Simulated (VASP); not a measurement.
Wanted: the native input for a VASP 6.6.1 run.

```yaml
Task: relaxation of cell and atoms
Functional: PBE
Potentials_or_basis: VASP PAW PBE potentials, release 64 (P)
Cutoff: 600 eV
k_mesh: 8 × 8 × 6
Occupations: gaussian, width 0.1 eV
Spin: no spin polarisation
Dipole_correction: no
Further_INCAR_settings: ALGO = Normal; EDIFF = 1e-06; IBRION = 2; EDIFFG = -0.01; NSW = 100; ISIF = 3
```

The structure of P lies in POSCAR:

```
P
1.0
    3.0396057331     -3.9916738972      0.0000000000
    3.0396057331      3.9916738972      0.0000000000
    0.0000000000      0.0000000000      6.1700741937
P
6
Direct
    0.6153048624      0.3846951376      0.2417987323
    0.8846951376      0.1153048624      0.2417987323
    0.3846951376      0.6153048624      0.7582012677
    0.1153048624      0.8846951376      0.7582012677
    0.7500000000      0.7500000000      0.0000000000
    0.2500000000      0.2500000000      0.0000000000
```

The cell was generated, and may not be a known phase.

The input as run:

INCAR

```
PREC = Accurate
ENCUT = 600
EDIFF = 1E-6
ISMEAR = 0
SIGMA = 0.1
LREAL = F
LASPH = T
NELM = 80
ALGO = Normal
ISIF = 3
LWAVE = F
LCHARG = F
GGA = PE
IBRION = 2
NSW = 100
EDIFFG = -0.01
```

KPOINTS

```
regular mesh
0
Gamma
  8 8 6
```

Potentials or basis: VASP PAW PBE potentials, release 64 (P).

Launch:

```console
$ cat potpaw_PBE.64/P/POTCAR > POTCAR
$ mpirun -np 1 vasp_std > vasp.out
```

Results of the run:

```json
{
 "Relaxed volume": "24.86 Å³/atom",
 "Relaxed cell": "a = 5.011 Å, b = 5.011 Å, c = 6.162 Å, α = 90.00°, β = 90.00°, γ = 105.43°",
 "Space group after relaxing (to 0.1 Å)": "Cmme (No. 67)",
 "Energy gained by relaxing": "0.1 meV/atom",
 "Ionic steps": "5",
 "Pressure after relaxing": "0.0 GPa",
 "Largest force after relaxing": "0.004 eV/Å",
 "Band gap on the k mesh": "zero (bands 15 and 16 overlap by 1.22 eV)"
}
```

Caveat: this functional lacks dispersion, which binds layers or chains, so the pressure and a relaxed spacing across them are unreliable.

Wall time 5.4 min on 1 thread of Intel Xeon 8481C, on a shared host, peak memory 0.41 GiB.
